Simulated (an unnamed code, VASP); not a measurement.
# Bi2S3: VASP beside the unnamed code

```
Bi S
1.0
     5.21913    0.00000    0.00000
     0.00000    5.21913    0.00000
     0.00000    0.00000    5.21913
Bi S
2 3
Direct
  0.50000 0.50000 0.50000
  0.00000 0.00000 0.00000
  0.00000 0.50000 0.50000
  0.50000 0.00000 0.50000
  0.50000 0.50000 0.00000
```

Alike in both runs: functional PBE; k mesh 3 × 3 × 3; occupations gaussian, width 0.15 eV; no spin polarisation.

The unnamed code relaxed the structure, and its values are those at the end. VASP's run is a single point on that final structure, the one shown.

```csv
,VASP,unnamed code
version,VASP 6.6.1,unnamed code
potentials or method,"VASP PAW PBE potentials, release 64 (Bi_d, S)","scalar-relativistic, plane waves, PAW"
plane-wave cutoff (eV),500,420
valence electrons in the cell,48,48
```

The unnamed code gave:

```
gap on the k mesh at the Fermi level (eV) : 0.32
least direct gap on the mesh (eV)         : 0.54
pressure (GPa)                            : -0.4
```

**Question.** Which values does VASP return?

**Answer.** gap on the k mesh at the Fermi level (eV): 0.32; least direct gap on the mesh (eV): 0.54; pressure (GPa): -0.5.

With one functional, cell and mesh, what is left measures potentials, basis and numerics.

Neither program's run includes spin-orbit coupling.

Cost of the runs:

- unnamed code: 4.5 s of wall time on 1 thread of an Arm Neoverse V1, started by `dft run input.yaml --threads 1 --pin off --max-ram 2560MiB --backend cpu --events-out ev --progress --plain --runs-dir out`.

Each time is that of a single run on a host shared with other jobs, which can slow it. The unnamed code's time covers its whole relaxation, of 3 steps. The unnamed code was a development build.
